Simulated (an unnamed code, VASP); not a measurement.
# Two plane-wave programs on Na2S

Contents of POSCAR:

```
Na2S
1.0
    0.0000000000      3.2554286216      3.2554286216
    3.2554286216      0.0000000000      3.2554286216
    3.2554286216      3.2554286216      0.0000000000
Na S
2 1
Direct
    0.2500000000      0.2500000000      0.2500000000
    0.7500000000      0.7500000000      0.7500000000
    0.0000000000      0.0000000000      0.0000000000
```

INCAR.step1

```
SYSTEM = Na2S
PREC = Accurate
ENCUT = 400
EDIFF = 1E-5
ISMEAR = 0
SIGMA = 0.01
LREAL = .FALSE.
LASPH = .TRUE.
NELM = 120
ALGO = Normal
ISIF = 2
LWAVE = .TRUE.
LCHARG = .FALSE.
NBANDS = 17
GGA = PE
GGA_COMPAT = .FALSE.
```

File INCAR.step2:

```
SYSTEM = Na2S
PREC = Accurate
ENCUT = 400
EDIFF = 1E-6
ISMEAR = 0
SIGMA = 0.01
LREAL = .FALSE.
LASPH = .TRUE.
NELM = 120
ALGO = Normal
ISIF = 2
LWAVE = .FALSE.
LCHARG = .FALSE.
GGA = PE
LHFCALC = .TRUE.
AEXX = 0.25
PRECFOCK = Normal
NBANDS = 17
ISTART = 1
GGA_COMPAT = .FALSE.
```

Contents of KPOINTS:

```
regular mesh
0
G
  6 6 6
  0 0 0
```

Input for the unnamed code:

```yaml
crystal:
  lattice:
    - [0.0, 3.2554286216, 3.2554286216]
    - [3.2554286216, 0.0, 3.2554286216]
    - [3.2554286216, 3.2554286216, 0.0]
  atoms:
    - { symbol: Na, position: [0.25, 0.25, 0.25] }
    - { symbol: Na, position: [0.75, 0.75, 0.75] }
    - { symbol: S, position: [0.0, 0.0, 0.0] }
kpoints:
  mp_grid: { grid: [6, 6, 6] }
  band_path:
    path:
      - [0.0, 0.0, 0.0]
      - [0.5, 0.0, 0.5]
      - [0.625, 0.25, 0.625]
      - [0.375, 0.375, 0.75]
      - [0.5, 0.5, 0.5]
      - [0.5, 0.25, 0.75]
    npoints: 1
hamiltonian:
  xc: pbe0
scf:
  occupations: { method: fixed }
  n_extra_bands: 4
output:
  forces: true
  stress: true
  eigenvalues: true
```

Alike in both runs: task single point; functional PBE0; k mesh 6 × 6 × 6; no spin polarisation.

|  | VASP | unnamed code |
| --- | --- | --- |
| version | VASP 6.6.1 | unnamed code |
| potentials or method | VASP PAW PBE potentials, release 64 (Na_pv, S) | plane waves, PAW |
| plane-wave cutoff (eV) | 400 | 420 |
| occupations | gaussian, width 0.01 eV | fixed |
| valence electrons in the cell | 20 | 24 |

|  | VASP | unnamed code | unnamed code less VASP |
| --- | --- | --- | --- |
| gap on the k mesh at the Fermi level (eV) | 4.19 | 4.20 | +0.001 |
| pressure (GPa) | 0.0 | 0.1 | +0.18 |

VASP's potentials hold 20 valence electrons a cell and the unnamed code's 24, so a difference there can come from the potentials and not from the codes. The unnamed code's warnings: stress exchange threshold loose, stress scf threshold loose.

Cost of the runs:

|  | unnamed code | VASP |
| --- | --- | --- |
| wall time | 62 s | not given |
| run on | 2 threads | 1 core |
| processor | not recorded | AMD EPYC 7R13 (Zen 3) |
| launch command | `dft run input.yaml --threads 2 --pin off --max-ram 2211MiB --backend cpu --events-out ev --progress --plain --runs-dir out` | `mpirun -np 1 vasp_std > vasp.out` |

Each time is that of a single run on a shared host, so it is rough. A time includes anything else that the run computed. The unnamed code was a development build.
